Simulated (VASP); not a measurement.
A run of VASP 6.6.1:

File INCAR:

```
SYSTEM = Yb
PREC = Accurate ; ENCUT = 520
EDIFF = 1E-7 ; ISMEAR = 0
SIGMA = 0.15 ; LREAL = .False.
LASPH = .True. ; NELM = 80
ALGO = Fast ; ISIF = 2
LWAVE = .False. ; LCHARG = .False.
GGA = PE ; NBANDS = 18
```

KPOINTS

```
Automatic mesh
0
Gamma
  14 14 14
  0 0 0
```

POSCAR

```
Yb
1.0
   -0.2154726293      2.6117894455      2.3963168162
    2.3963168162      0.0000000000      2.1808441870
    2.6117894455      2.6117894455     -0.2154726293
Yb
1
Direct
    0.0000000000      0.0000000000      0.0000000000
```

Potentials or basis: VASP PAW PBE potentials, release 64 (Yb).

Launch:

```bash
$ cat potpaw_PBE.64/Yb/POTCAR > POTCAR
$ mpirun -np 1 vasp_std > vasp.out
```

Hardware: 1 thread of Intel Xeon 8259CL, on a shared host.

**Question.** Estimate the wall time of this run.

**Answer.** Run time: 54 min on 1 thread of Intel Xeon 8259CL, on a shared host, peak memory 0.57 GiB. Counts: scf iterations 47, k points 744.
